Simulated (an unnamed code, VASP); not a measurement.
**Hg: VASP beside the unnamed code**

Contents of INCAR:

```
SYSTEM = Hg
PREC     = Accurate       ! precision mode
ENCUT    = 600            ! plane-wave cutoff, eV
EDIFF    = 1E-6           ! SCF threshold, eV
ISMEAR   = 0              ! smearing method
SIGMA    = 0.1            ! smearing width, eV
LREAL    = .FALSE.        ! projectors in reciprocal space
LASPH    = .TRUE.         ! aspherical terms in the spheres
NELM     = 100            ! most SCF steps
ALGO     = Normal         ! electronic algorithm
ISIF     = 3              ! what is computed and relaxed
LWAVE    = .FALSE.        ! write WAVECAR
LCHARG   = .FALSE.        ! write CHGCAR
GGA      = PS             ! functional
IBRION   = 2              ! ionic algorithm
NSW      = 100            ! ionic steps
EDIFFG   = -0.005         ! ionic threshold
```

KPOINTS

```
Automatic mesh
0
G
  16 16 16
  0 0 0
```

File POSCAR:

```
Hg
1.0
   -1.8147931878      1.8147931878      1.8154054302
    1.8147931878     -1.8147931878      1.8154054302
    1.8147931878      1.8147931878     -1.8154054302
Hg
1
Direct
    0.5000000000      0.5000000000      0.0000000000
```

Input for the unnamed code:

```yaml
crystal:
  lattice:
    - [-1.8147931878, 1.8147931878, 1.8154054302]
    - [1.8147931878, -1.8147931878, 1.8154054302]
    - [1.8147931878, 1.8147931878, -1.8154054302]
  atoms:
    - { symbol: Hg, position: [0.5, 0.5, 0.0] }
basis:
  ecutwfc: 420
kpoints:
  mp_grid: { grid: [16, 16, 16] }
hamiltonian:
  xc: pbesol
scf:
  occupations: { method: gaussian, width: 0.1 }
output:
  forces: true
  stress: true
  eigenvalues: true
relax:
  adjacent_minimum: "off"
  f_tol: 0.005
  max_steps: 80
  cell: { stress_tol: 0.05 }
```

Alike in both runs: task relaxation of cell and atoms; functional PBEsol; k mesh 16 × 16 × 16; occupations gaussian, width 0.1 eV; no spin polarisation.

```csv
,VASP,unnamed code
version,VASP 6.6.1,unnamed code
potentials or method,"VASP PAW PBE potentials, release 64 (Hg)","scalar-relativistic, plane waves, PAW"
plane-wave cutoff (eV),600,420
valence electrons in the cell,12,20
```

VASP gave:

- gap on the k mesh at the Fermi level, each at its own relaxed structure (eV): none
- relaxed volume (Å³/atom): 24.14
- relaxed length of the cell vector where the two differ most in proportion (Å): 3.154

Task: Estimate the unnamed code's values.

Result: gap on the k mesh at the Fermi level, each at its own relaxed structure (eV): none; relaxed volume (Å³/atom): 23.92; relaxed length of the cell vector where the two differ most in proportion (Å): 3.144.

VASP's potentials were made for PBE, not for PBEsol. A gap of «none» marks a metal or a gap that the smearing closes. VASP's potentials hold 12 valence electrons a cell and the unnamed code's 20, so a difference there can come from the potentials and not from the codes.

Neither program's run includes spin-orbit coupling.
